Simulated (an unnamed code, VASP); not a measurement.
# Two plane-wave programs on Na11S7

```xyz
18
Lattice="-6.5673 -3.2836 -3.2836 -3.2836 -6.5673 3.2836 -6.5673 3.2836 3.2836" Properties=species:S:1:pos:R:3 pbc="T T T"
S    -5.6163   -4.2697    2.2976
S    -6.6320   -6.7725   -0.2053
S    -3.0694   -3.1767   -0.2083
S     0.2142   -0.2083    0.1069
S    -9.7382   -3.3932   -0.0467
S    -9.7382   -6.6139    3.1741
S    -6.8395   -3.0777    3.4896
Na   -8.0741   -5.0195   -1.7542
Na   -4.7904   -1.7542   -1.7359
Na   -8.1895   -1.5152    1.4570
Na   -8.1895   -5.1103    5.0521
Na  -11.3993   -4.9539    1.6134
Na   -8.1378   -5.0990    1.4683
Na   -4.7462   -1.7259    1.4430
Na   -8.0299   -1.8406   -1.7259
Na  -11.4025   -1.7016    1.9266
Na   -8.1189    1.9266    1.5820
Na   -8.8477   -1.5161    5.0511
```

Alike in both runs: functional PBE; k mesh 3 × 3 × 3; occupations gaussian, width 0.01 eV; collinear spin.

The unnamed code relaxed the structure, and its values are those at the end. VASP's run is a single point on that final structure, the one shown.

|  | VASP | unnamed code |
| --- | --- | --- |
| version | VASP 6.6.1 | unnamed code |
| potentials or method | VASP PAW PBE potentials, release 64 (S, Na_pv) | scalar-relativistic, plane waves, PAW |
| plane-wave cutoff (eV) | 400 | 420 |
| valence electrons in the cell | 119 | 141 |

|  | VASP | unnamed code | unnamed code less VASP |
| --- | --- | --- | --- |
| rms of the force components (eV/Å) | 0.022 | 0.005 | -0.0168 |
| net moment per atom (μB) | 0.06 | 0.06 | 0.000 |
| size of the moment on the site where the two differ most (μB) | 0.21 | 0.18 | -0.038 |

Site moments also hang on the region over which each program counts them. With one functional, cell and mesh, what is left measures potentials, basis and numerics. VASP's potentials hold 119 valence electrons a cell and the unnamed code's 141, so a difference there can come from the potentials and not from the codes. The unnamed code's warnings: seeded moment not kept.

Time and hardware:

|  | unnamed code | VASP |
| --- | --- | --- |
| wall time | 12 min | not given |
| run on | 4 threads | 1 core |
| processor | Arm Neoverse N1 | virtual AMD Turin |
| launch command | `dft run input.yaml --threads 4 --pin off --max-ram 8192MiB --backend cpu --events-out ev --progress --plain --runs-dir out` | `mpirun -np 1 vasp_std > vasp.out` |

Each time is that of a single run on a host shared with other jobs, which can slow it. The unnamed code's time covers its whole relaxation, of 12 steps. The unnamed code was a development build. These times show the scale of the cost.
